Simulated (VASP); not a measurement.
Pd: single point with RPBE

Pd:

```
Pd
1.0
     2.80551    0.00000    0.00000
    -1.40275    2.42964    0.00000
     0.00000    0.00000    9.27947
Pd
4
Direct
  0.00000 0.00000 0.00000
  0.00000 0.00000 0.50000
  0.33333 0.66667 0.25000
  0.66667 0.33333 0.75000
```

This isn't the form of Pd at room conditions, which is fcc.

```
Program             : VASP 6.6.1
Task                : single point
Functional          : RPBE
Potentials or basis : VASP PAW PBE potentials, release 64 (Pd)
Cutoff              : 500 eV
k mesh              : 13 × 13 × 4
Occupations         : fermi-dirac, width 0.05 eV
Spin                : collinear spin
Starting moments    : [0.5, 0.5, -0.5, -0.5] μB
```

| Property | Result |
| --- | --- |
| Pressure | -0.2 GPa |
| Band gap on the k mesh | zero (filled and empty bands overlap) |
| Net moment | 0.04 μB per cell |
| Valence electrons inside the program's atomic spheres | Pd 9.32, 9.31 (each value once) |

Levels at points of the mesh, in eV from the Fermi level:
Spin up:
```tsv
k point	band 18	band 19	band 20	band 21	band 22	band 23
(0.00, 0.00, 0.00)	-0.95	-0.95	-0.64	-0.64	-0.13	-0.13
(0.00, 0.00, 0.50)	-1.17	-0.73	-0.73	-0.35	-0.35	-0.35
```
Spin down:
```
           k point  band 16  band 17  band 18  band 19  band 20  band 21  band 22  band 23  band 24  band 25
(0.00, 0.00, 0.00)    -1.35    -1.35    -0.94    -0.94    -0.64    -0.64    -0.13    -0.13     1.08     6.63
(0.00, 0.00, 0.50)    -1.16    -1.16    -1.16    -0.73    -0.73    -0.34    -0.34    -0.34    -0.34     9.25
```

It took 3.7 min on 1 thread of Oxide Virtual Turin-like Processor, with other jobs on the host, peak memory 0.26 GiB.

Caveat: the PAW data sets were made with another functional, which shifts forces and pressure a little.
